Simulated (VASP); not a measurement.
# Ge2BiP3 (P-4m2) in VASP: further runs

Ge2BiP3 is run at these levels: PBE; tasks: single point.

Program: VASP 6.6.1. These are calculated values, not measurements. Logs are shortened: lines on timing, memory, paths and dates and some standing lists are left out, and cuts for length are marked.

## (1) The cell of the first run

The structure is tetragonal, space group P-4m2 (No. 115). The conventional cell has a = 3.778 Å, b = 3.778 Å, c = 9.319 Å, α = 90.00°, β = 90.00°, γ = 90.00°. Within 3.2 Å of Ge (site symmetry 2mm) lie 5 P at 2.44 to 2.68 Å. Bi (site symmetry -4m2) has 4 P at 2.67 Å within 3.5 Å. Within 3.2 Å of P (site symmetry 2mm) lie 5 Ge at 2.44 to 2.68 Å. Within 3.5 Å of P (site symmetry -4m2) lie 4 Bi at 2.67 Å.

The cell was generated, and may not be a known phase.

## (2) Single point, PBE

INCAR reads:

```
SYSTEM = Ge2BiP3
PREC     = Accurate       ! precision mode
ENCUT    = 520            ! plane-wave cutoff, eV
EDIFF    = 1E-7           ! SCF threshold, eV
ISMEAR   = 0              ! smearing method
SIGMA    = 0.1            ! smearing width, eV
LREAL    = .FALSE.        ! projectors in reciprocal space
LASPH    = .TRUE.         ! aspherical terms in the spheres
NELM     = 100            ! most SCF steps
ALGO     = Normal         ! electronic algorithm
ISIF     = 2              ! what is computed and relaxed
LWAVE    = .FALSE.        ! write WAVECAR
LCHARG   = .FALSE.        ! write CHGCAR
GGA      = PE             ! functional
NBANDS   = 38             ! bands
```

KPOINTS reads:

```
regular mesh
0
G
  10 10 4
  0 0 0
```

POSCAR reads:

```
Ge2BiP3
1.0
    3.7784527153      0.0000000000      0.0000000000
    0.0000000000      3.7784527153      0.0000000000
    0.0000000000      0.0000000000      9.3193036393
Ge Bi P
2 1 3
Direct
    0.5000000000      0.0000000000      0.6200401643
    0.0000000000      0.5000000000      0.3799598357
    0.5000000000      0.5000000000      0.0000000000
    0.5000000000      0.0000000000      0.3580342649
    0.0000000000      0.5000000000      0.6419657351
    0.0000000000      0.0000000000      0.0000000000
```

Potentials or basis: VASP PAW PBE potentials, release 64 (Ge_d, Bi_d, P).

Run with:

```sh
> cat potpaw_PBE.64/Ge_d/POTCAR potpaw_PBE.64/Bi_d/POTCAR potpaw_PBE.64/P/POTCAR > POTCAR
> mpirun -np 1 vasp_std > vasp.out
```

OUTCAR:

```text
SYSTEM = Ge2BiP3
   PREC = Accurate
   ENCUT = 520
   EDIFF = 1E-7
   ISMEAR = 0
   LREAL = .FALSE.
   LASPH = .TRUE.
   NELM = 100
   ISIF = 2
   GGA = PE

 ion  position               nearest neighbor table
   1  0.500  0.000  0.620-   4 2.44   5 2.68   5 2.68   5 2.68   5 2.68
   2  0.000  0.500  0.380-   5 2.44   4 2.68   4 2.68   4 2.68   4 2.68
   3  0.500  0.500  0.000-   6 2.67   6 2.67   6 2.67   6 2.67
   4  0.500  0.000  0.358-   1 2.44   2 2.68   2 2.68   2 2.68   2 2.68
   5  0.000  0.500  0.642-   2 2.44   1 2.68   1 2.68   1 2.68   1 2.68
   6  0.000  0.000  0.000-   3 2.67   3 2.67   3 2.67   3 2.67

  LATTYP: Found a simple tetragonal cell.
 ALAT       =     3.7784527153
 C/A-ratio  =     2.4664338399

  Lattice vectors:

 A1 = (   3.7784527153,   0.0000000000,   0.0000000000)
 A2 = (   0.0000000000,   3.7784527153,   0.0000000000)
 A3 = (   0.0000000000,   0.0000000000,   9.3193036393)

Analysis of symmetry for initial positions (statically):
=====================================================================
 Subroutine PRICEL returns:
 Original cell was already a primitive cell.

 Routine SETGRP: Setting up the symmetry group for a
 simple tetragonal supercell.

 Subroutine GETGRP returns: Found  8 space group operations
 (whereof  8 operations were pure point group operations)
 out of a pool of 16 trial point group operations.

The static configuration has the point symmetry D_2d.

Analysis of symmetry for dynamics (positions and initial velocities):
=====================================================================
 Subroutine PRICEL returns:
 Original cell was already a primitive cell.

 Routine SETGRP: Setting up the symmetry group for a
 simple tetragonal supercell.

 Subroutine GETGRP returns: Found  8 space group operations
 (whereof  8 operations were pure point group operations)
 out of a pool of 16 trial point group operations.

The dynamic configuration has the point symmetry D_2d.

 Subroutine INISYM returns: Found  8 space group operations
 (whereof  8 operations are pure point group operations),
 and found     1 'primitive' translations

----------------------------------------------------------------------------------------

                                     Primitive cell

  volume of cell :     133.0489

  direct lattice vectors                    reciprocal lattice vectors
     3.778452715  0.000000000  0.000000000     0.264658598  0.000000000  0.000000000
     0.000000000  3.778452715  0.000000000     0.000000000  0.264658598  0.000000000
     0.000000000  0.000000000  9.319303639     0.000000000  0.000000000  0.107304155

  length of vectors
     3.778452715  3.778452715  9.319303639     0.264658598  0.264658598  0.107304155

  position of ions in fractional coordinates (direct lattice)
     0.500000000  0.000000000  0.620040164
     0.000000000  0.500000000  0.379959836
     0.500000000  0.500000000  0.000000000
     0.500000000  0.000000000  0.358034265
     0.000000000  0.500000000  0.641965735
     0.000000000  0.000000000  0.000000000

  ion indices of the primitive-cell ions
   primitive index   ion index
                 1           1
                 2           2
                 3           3
                 4           4
                 5           5
                 6           6

----------------------------------------------------------------------------------------

 KPOINTS: regular mesh

Automatic generation of k-mesh.
 Grid dimensions read from file:
 generate k-points for:   10   10    4

 Generating k-lattice:

  Cartesian coordinates                     Fractional coordinates (reciprocal lattice)
     0.026465860  0.000000000  0.000000000     0.100000000  0.000000000  0.000000000
     0.000000000  0.026465860  0.000000000     0.000000000  0.100000000  0.000000000
     0.000000000  0.000000000  0.026826039     0.000000000  0.000000000  0.250000000

  Length of vectors
     0.026465860  0.026465860  0.026826039

  Shift w.r.t. Gamma in fractional coordinates (k-lattice)
     0.000000000  0.000000000  0.000000000

 Subroutine IBZKPT returns following result:
 ===========================================

 Found     63 irreducible k-points:

 Following reciprocal coordinates:
            Coordinates               Weight
  0.000000  0.000000  0.000000      1.000000
  0.100000  0.000000  0.000000      4.000000
  0.200000  0.000000  0.000000      4.000000
  0.300000  0.000000  0.000000      4.000000
  0.400000  0.000000  0.000000      4.000000
  0.500000  0.000000  0.000000      2.000000
[... 16 lines left out ...]
  0.100000  0.000000  0.250000      8.000000
  0.200000  0.000000  0.250000      8.000000
 [... further k-points ...]
   k-points           NKPTS =     63   k-points in BZ     NKDIM =     63   number of bands    NBANDS=     38
   number of dos      NEDOS =    301   number of ions     NIONS =      6
   total plane-waves  NPLWV =  54880
   dimension x,y,z NGX =    28 NGY =   28 NGZ =   70
   dimension x,y,z NGXF=    56 NGYF=   56 NGZF=  140
   ions per type =               2   1   3
   NGX,Y,Z   is equivalent  to a cutoff of  12.32, 12.32, 12.49 a.u.
   NGXF,Y,Z  is equivalent  to a cutoff of  24.64, 24.64, 24.97 a.u.
 SYSTEM =  Ge2BiP3
   PREC   = accura    normal or accurate (medium, high low for compatibility)
   ISTART =      0    job   : 0-new  1-cont  2-samecut
   ICHARG =      2    charge: 1-file 2-atom 10-const
   ISPIN  =      1    spin polarized calculation?
   LNONCOLLINEAR =      F non collinear calculations
   LSORBIT =      F    spin-orbit coupling
   LASPH  =      T    aspherical Exc in radial PAW
   ENCUT  =  520.0 eV  38.22 Ry    6.18 a.u.   7.03  7.03 17.33*2*pi/ulx,y,z
   NELM   =    100;   NELMIN=  2; NELMDL= -5     # of ELM steps
   EDIFF  = 0.1E-06   stopping-criterion for ELM
   LREAL  =      F    real-space projection
   EDIFFG = 0.1E-05   stopping-criterion for IOM
   NSW    =      0    number of steps for IOM
   IBRION =     -1    ionic relax: 0-MD 1-quasi-New 2-CG
   NFREE  =      0    steps in history (QN), initial steepest desc. (CG)
   ISIF   =      2    stress and relaxation
   ISYM   =      2    0-nonsym 1-usesym 2-fastsym
   POTIM  = 0.5000    time-step for ionic-motion
   TEBEG  =    0.0;   TEEND  =   0.0 temperature during run
   PSTRESS=    0.0 pullay stress
   NELECT =      58.0000    total number of electrons
   NUPDOWN=      -1.0000    fix difference up-down
   EMIN   =  10.00;   EMAX   =-10.00  energy-range for DOS
   EFERMI =   0.00;   METHOD = LEGACY
   ISMEAR =     0;   SIGMA  =   0.10  broadening in eV -4-tet -1-fermi 0-gaus
   EFERMI_NEDOS =   21; number of points for ismear=-14 and -15
   IALGO  =     38    algorithm
   IMIX   =      4    mixing-type and parameters
     AMIX     =   0.40;   BMIX     =  1.00
     AMIX_MAG =   1.60;   BMIX_MAG =  1.00
  volume/ion in A,a.u.               =      22.17       149.64
  Fermi-wavevector in a.u.,A,eV,Ry     =   1.241310  2.345736 20.964553  1.540851
  Thomas-Fermi vector in A             =   2.375714
   LORBIT       =      0    0 simple, 1 ext, 2 COOP (PROOUT), +10 PAW based schemes
   GGA     = PE    functional components
   LHFCALC =     F    Hartree Fock is set to
   AEXX    =    0.0000 exact exchange contribution
   IVDW    =     0    specifies the selected vdW correction
   LEPSILON=     F    determine dielectric tensor
   LRPA    =     F    only Hartree local field effects (RPA)
 non-spin polarized calculation
 Gauss-broadening in eV      SIGMA  =   0.10
  energy-cutoff  :      520.00
  volume of cell :      133.05
 maximum number of plane-waves:      3608
   NGX = 15   NGY = 15   NGZ = 35

 number of electron      57.9999947 magnetization

 Free energy of the ion-electron system (eV)
  ---------------------------------------------------
  ext. energy  EPLUGINS =         0.00000000
  ---------------------------------------------------
  free energy    TOTEN  =       -26.85042840 eV

  energy without entropy =      -26.83646649  energy(sigma->0) =      -26.84344745

 E-fermi :   5.9434     XC(G=0): -10.1001

 val. band max:        5.9308945991   @ k =   0.4000   0.1000   0.5000
 cond. band min:       5.9688566186   @ k =   0.4000   0.2000   0.0000
 fundamental gap:      0.0379620195
 Fermi energy:         5.9433927422

 k-point     1 :       0.0000    0.0000    0.0000
  band No.  band energies     occupation
      1     -18.6681      2.00000
      2     -18.6662      2.00000
      3     -18.6638      2.00000
      4     -18.6566      2.00000
      5     -18.6561      2.00000
      6     -18.6491      2.00000
[... 30 lines left out ...]
     37      11.8764      0.00000
     38      11.8764      0.00000

 k-point     2 :       0.1000    0.0000    0.0000
  band No.  band energies     occupation
      1     -18.6673      2.00000
      2     -18.6666      2.00000
      3     -18.6630      2.00000
      4     -18.6577      2.00000
      5     -18.6557      2.00000
      6     -18.6492      2.00000
[... 30 lines left out ...]
     37      11.6586      0.00000
     38      11.9101      0.00000

 k-point     3 :       0.2000    0.0000    0.0000
  band No.  band energies     occupation
      1     -18.6675      2.00000
      2     -18.6654      2.00000
      3     -18.6604      2.00000
      4     -18.6602      2.00000
      5     -18.6549      2.00000
      6     -18.6490      2.00000
[... 30 lines left out ...]
     37      10.6401      0.00000
     38      11.0002      0.00000

 k-point     4 :       0.3000    0.0000    0.0000
  band No.  band energies     occupation
      1     -18.6685      2.00000
      2     -18.6636      2.00000
      3     -18.6632      2.00000
      4     -18.6563      2.00000
      5     -18.6549      2.00000
      6     -18.6485      2.00000
[... 30 lines left out ...]
     37       9.7345      0.00000
     38      10.7102      0.00000
[... 703 lines left out ...]
      4     -18.6566      2.00000
      5     -18.6561      2.00000
      6     -18.6492      2.00000
[... 30 lines left out ...]
     37      11.9019      0.00000
     38      12.2137      0.00000

 k-point    23 :       0.1000    0.0000    0.2500
  band No.  band energies     occupation
      1     -18.6673      2.00000
      2     -18.6666      2.00000
      3     -18.6629      2.00000
      4     -18.6577      2.00000
      5     -18.6557      2.00000
      6     -18.6492      2.00000
[... 30 lines left out ...]
     37      11.7739      0.00000
     38      11.9188      0.00000

 k-point    24 :       0.2000    0.0000    0.2500
  band No.  band energies     occupation
      1     -18.6675      2.00000
      2     -18.6654      2.00000
      3     -18.6604      2.00000
      4     -18.6602      2.00000
      5     -18.6549      2.00000
      6     -18.6490      2.00000
[... 30 lines left out ...]
     37      10.6650      0.00000
     38      11.0698      0.00000

 [... further k-points ...]

------------------------ aborting loop because EDIFF is reached ----------------------------------------

  FORCE on cell =-STRESS in cart. coord.  units (eV):
  Direction    XX          YY          ZZ          XY          YZ          ZX
  --------------------------------------------------------------------------------------
  -------------------------------------------------------------------------------------
  Total       -0.0233510     -0.0233510     -0.0582644      0.0000000      0.0000000      0.0000000
  in kB       -0.2811936     -0.2811936     -0.7016211      0.0000000      0.0000000      0.0000000
  external PRESSURE =      -0.4213361 kB  Pullay stress =       0.0000000 kB

 VOLUME and BASIS-vectors are now :
 -----------------------------------------------------------------------------
  energy-cutoff  :      520.00
  volume of cell :      133.05
      direct lattice vectors                 reciprocal lattice vectors
     3.778452715  0.000000000  0.000000000     0.264658598  0.000000000  0.000000000
     0.000000000  3.778452715  0.000000000     0.000000000  0.264658598  0.000000000
     0.000000000  0.000000000  9.319303639     0.000000000  0.000000000  0.107304155

 POSITION                                       TOTAL-FORCE (eV/Angst)
 -----------------------------------------------------------------------------------
      1.88923      0.00000      5.77834         0.000000      0.000000     -0.013138
      0.00000      1.88923      3.54096         0.000000      0.000000      0.013138
      1.88923      1.88923      0.00000         0.000000      0.000000      0.000000
      1.88923      0.00000      3.33663        -0.000000      0.000000      0.005589
      0.00000      1.88923      5.98267         0.000000      0.000000     -0.005589
      0.00000      0.00000      0.00000         0.000000     -0.000000      0.000000
 -----------------------------------------------------------------------------------
    total drift:                                0.000000      0.000000      0.000000

  FREE ENERGIE OF THE ION-ELECTRON SYSTEM (eV)
  ---------------------------------------------------
  free  energy   TOTEN  =       -26.8504284023 eV

  energy  without entropy=      -26.8364664941  energy(sigma->0) =      -26.84344745
```

Wall time 4 min (1 thread of Intel Xeon 8481C, shared host); peak memory 0.41 GiB.

What came out:

- Free energy: -26.8504 eV
- Pressure: 0.0 GPa
- Largest force: 0.013 eV/Å
- Band gap on the k mesh: zero (bands 29 and 30 overlap by 1.54 eV)

Forces in eV/Å, atoms in the order of the input:
```
Ge   0.000  0.000 -0.013
Ge   0.000  0.000  0.013
Bi   0.000  0.000  0.000
P    0.000  0.000  0.006
P    0.000  0.000 -0.006
P    0.000  0.000  0.000
```

Levels at points of the mesh, in eV from the Fermi level:
```
           k point  band 26  band 27  band 28  band 29  band 30  band 31  band 32  band 33
(0.00, 0.00, 0.00)    -2.83    -2.61    -1.30    -1.30     0.45     2.44     3.23     3.56
(0.50, 0.00, 0.00)    -0.81    -0.79    -0.37     0.57     0.58     0.84     1.25     1.53
(0.50, 0.50, 0.00)    -4.01    -3.90    -1.44    -1.44    -0.59     0.44     3.03     3.03
(0.00, 0.00, 0.50)    -3.04    -1.80    -1.23    -1.23    -0.16     2.21     2.47     3.75
(0.50, 0.00, 0.50)    -0.43    -0.43     0.10     0.69     0.72     0.74     1.11     1.18
(0.50, 0.50, 0.50)    -3.84    -3.77    -1.70    -1.70    -0.83    -0.01     4.18     4.18
```

Caveat: spin-orbit coupling is left out, which moves the levels of the heavy elements; this functional lacks dispersion, which binds layers or chains, so the pressure and a relaxed spacing across them are unreliable.

(Part 1 of 2 ends here.)

The gap in the log of VASP goes by the Fermi energy; the results here count the filled bands.